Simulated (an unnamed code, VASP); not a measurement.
One calculation of Ni, two programs

File INCAR:

```
SYSTEM = Ni
PREC = Accurate
ENCUT = 520
EDIFF = 1E-6
ISMEAR = -1
SIGMA = 0.05
LREAL = .False.
LASPH = .True.
NELM = 150
ALGO = Normal
ISIF = 2
LWAVE = .False.
LCHARG = .False.
ISPIN = 2
MAGMOM = 0.607
LORBIT = 11
LMAXMIX = 4
NBANDS = 15
```

File KPOINTS:

```
regular mesh
0
Gamma
  6 6 6
  0 0 0
```

File POSCAR:

```
Ni
1.0
    0.0000000000      1.7124646296      1.7124646296
    1.7124646296      0.0000000000      1.7124646296
    1.7124646296      1.7124646296      0.0000000000
Ni
1
Direct
    0.0000000000      0.0000000000      0.0000000000
```

Input for the unnamed code:

```yaml
crystal:
  lattice:
    - [0.0, 1.7124646296, 1.7124646296]
    - [1.7124646296, 0.0, 1.7124646296]
    - [1.7124646296, 1.7124646296, 0.0]
  atoms:
    - { symbol: Ni, position: [0.0, 0.0, 0.0], spin: 0.607 }
hamiltonian:
  xc: lda
  pseudopotentials:
    kind: paw
    paw:
      Ni: "pseudopotentials/Ni.paw"
basis:
  ecutwfc: 420
  fft_grid_basis: typed
kpoints:
  mp_grid: { grid: [6, 6, 6], shift: [0, 0, 0] }
magnetization:
  spin_polarized: true
scf:
  occupations: { method: fermi_dirac, width: 0.05 }
  lower_state_search: "off"
output:
  stress: true
```

Alike in both runs: task single point; functional LDA; k mesh 6 × 6 × 6; occupations fermi-dirac, width 0.05 eV; collinear spin.

|  | VASP | unnamed code |
| --- | --- | --- |
| version | VASP 6.6.1 | unnamed code |
| potentials or method | VASP PAW LDA potentials, release 64 (Ni), cutoff 520 eV | plane waves (420 eV) with PAW, scalar-relativistic |
| valence electrons in the cell | 10 | 18 |

|  | VASP | unnamed code | unnamed code less VASP |
| --- | --- | --- | --- |
| pressure (GPa) | -1.2 | -1.0 | +0.23 |
| net moment per atom (μB) | 0.63 | 0.64 | +0.003 |
| size of the moment on the site where the two differ most (μB) | 0.64 | 0.67 | +0.033 |

LDA's correlation is that of Perdew and Zunger in VASP and of Perdew and Wang (1992) in the unnamed code. Site moments also hang on the region over which each program counts them. VASP's potentials hold 10 valence electrons a cell and the unnamed code's 18, so a difference there can come from the potentials and not from the codes.

The k mesh is coarse, so the values compare programs but aren't converged.

How long it took:

- unnamed code: 0.45 s of wall time on 2 threads of an Arm Neoverse V2, started by `dft run input.yaml --threads 2 --pin off --max-ram 5120MiB --backend cpu --events-out ev --progress --plain --runs-dir out`.

Each time is that of a single run on a host shared with other jobs, which can slow it. A time includes anything else that the run computed. The unnamed code was a development build.
